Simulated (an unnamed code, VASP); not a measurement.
Two plane-wave programs on YN

The input POSCAR:

```
YN
1.0
    0.0000000000      2.5090043702      2.4480479756
    2.5090043702      0.0000000000      2.4480479756
    2.5090043702      2.5090043702      0.0000000000
Y N
1 1
Direct
    0.0000000000      0.0000000000      0.0000000000
    0.5000000000      0.5000000000      0.5000000000
```

File INCAR.step1:

```
SYSTEM = YN
PREC     = Accurate       ! precision mode
ENCUT    = 520            ! plane-wave cutoff, eV
EDIFF    = 1E-5           ! SCF threshold, eV
ISMEAR   = 0              ! smearing method
SIGMA    = 0.01           ! smearing width, eV
LREAL    = .False.        ! projectors in reciprocal space
LASPH    = .True.         ! aspherical terms in the spheres
NELM     = 100            ! most SCF steps
ALGO     = Normal         ! electronic algorithm
ISIF     = 2              ! what is computed and relaxed
LWAVE    = .True.         ! write WAVECAR
LCHARG   = .False.        ! write CHGCAR
NBANDS   = 15             ! bands
GGA      = PE             ! functional
```

The input INCAR.step2:

```
SYSTEM = YN
PREC     = Accurate       ! precision mode
ENCUT    = 520            ! plane-wave cutoff, eV
EDIFF    = 1E-6           ! SCF threshold, eV
ISMEAR   = 0              ! smearing method
SIGMA    = 0.01           ! smearing width, eV
LREAL    = .False.        ! projectors in reciprocal space
LASPH    = .True.         ! aspherical terms in the spheres
NELM     = 100            ! most SCF steps
ALGO     = Normal         ! electronic algorithm
ISIF     = 2              ! what is computed and relaxed
LWAVE    = .False.        ! write WAVECAR
LCHARG   = .False.        ! write CHGCAR
GGA      = PE             ! functional
LHFCALC  = .True.         ! exact exchange
HFSCREEN = 0.2079         ! screening, 1/A
PRECFOCK = Normal       
NBANDS   = 15             ! bands
ISTART   = 1
```

File KPOINTS:

```
regular mesh
0
Gamma
  6 6 6
  0 0 0
```

Input for the unnamed code:

```yaml
crystal:
  lattice:
    - [0.0, 2.5090043702, 2.4480479756]
    - [2.5090043702, 0.0, 2.4480479756]
    - [2.5090043702, 2.5090043702, 0.0]
  atoms:
    - { symbol: "Y", position: [0.0, 0.0, 0.0] }
    - { symbol: "N", position: [0.5, 0.5, 0.5] }
kpoints:
  mp_grid: { grid: [6, 6, 6] }
  band_path:
    path:
      - [0.0, 0.0, 0.0]
      - [0.5, 0.0, 0.5]
      - [0.625, 0.25, 0.625]
      - [0.375, 0.375, 0.75]
      - [0.5, 0.5, 0.5]
      - [0.5, 0.25, 0.75]
      - [0.5, 0.5, 0.0]
    npoints: 1
hamiltonian:
  xc: hse06
scf:
  occupations: { method: fixed }
  n_extra_bands: 4
output:
  forces: true
  stress: true
  eigenvalues: true
```

Change from the starting cell: biaxial_xy strain +2.5%.

Alike in both runs: task single point; functional HSE06; k mesh 6 × 6 × 6; no spin polarisation.

```csv
,VASP,unnamed code
version,VASP 6.6.1,unnamed code
potentials or method,"VASP PAW PBE potentials, release 64 (Y_sv, N)","plane waves, PAW"
plane-wave cutoff (eV),520,420
occupations,"gaussian, width 0.01 eV",fixed
valence electrons in the cell,16,16
```

The unnamed code gave:

- gap on the k mesh at the Fermi level (eV): 1.08
- pressure (GPa): -8.6
- traceless stress, the component that is largest in VASP (GPa): 2.97

Q: Which values does VASP return?

A: gap on the k mesh at the Fermi level (eV): 1.08; pressure (GPa): -8.9; traceless stress, the component that is largest in VASP (GPa): 2.95.

The unnamed code's warnings: stress exchange threshold loose, stress scf threshold loose.

How long it took:

- unnamed code: 14 s of wall time on 4 threads of an Intel Xeon Platinum 8488C (Sapphire Rapids), started by `dft run input.yaml --threads 4 --pin off --max-ram 5529MiB --backend cpu --events-out ev --progress --plain --runs-dir out`.

Each time is that of a single run on a shared host, so it is rough. A run may also have computed things that aren't shown. The unnamed code was a development build. These times show the scale of the cost.
